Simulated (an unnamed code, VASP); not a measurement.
**Ba2TaC2: VASP beside the unnamed code**

```
CELL_PARAMETERS angstrom
3.62319 0.00000 0.00000
-1.81159 3.13777 0.00000
0.00000 0.00000 10.24214
ATOMIC_POSITIONS crystal
Ba 0.66667 0.33333 0.27313
Ba 0.66667 0.33333 0.72687
Ta 0.00000 0.00000 0.00000
C 0.33333 0.66667 0.07933
C 0.33333 0.66667 0.92067
```

Alike in both runs: functional PBE; k mesh 12 × 12 × 4; occupations gaussian, width 0.1 eV; no spin polarisation.

The unnamed code relaxed the structure, and its values are those at the end. VASP's run is a single point on that final structure, the one shown.

|  | VASP | unnamed code |
| --- | --- | --- |
| version | VASP 6.6.1 | unnamed code |
| potentials or method | VASP PAW PBE potentials, release 64 (Ba_sv, Ta_sv_GW, C) | scalar-relativistic, plane waves, PAW |
| plane-wave cutoff (eV) | 700 | 420 |
| valence electrons in the cell | 41 | 41 |

```tsv
	VASP	unnamed code	unnamed code less VASP
gap on the k mesh at the Fermi level (eV)	none	none	-
pressure (GPa)	0.9	0.0	-0.90
rms of the force components (eV/Å)	0.070	0.000	-0.0701
```

A gap of «none» marks a metal or a gap that the smearing closes. With one functional, cell and mesh, what is left measures potentials, basis and numerics.

Spin-orbit coupling is off throughout.

Cost of the runs:

- unnamed code: 218 s of wall time on 1 thread of an Arm Neoverse N1, started by `dft run input.yaml --threads 1 --pin off --max-ram 2560MiB --backend cpu --events-out ev --progress --plain --runs-dir out`.

Each run was timed once on a host shared with other jobs, which can slow it. The unnamed code's time covers its whole relaxation, of 6 steps. The unnamed code was a development build. These times show the scale of the cost.
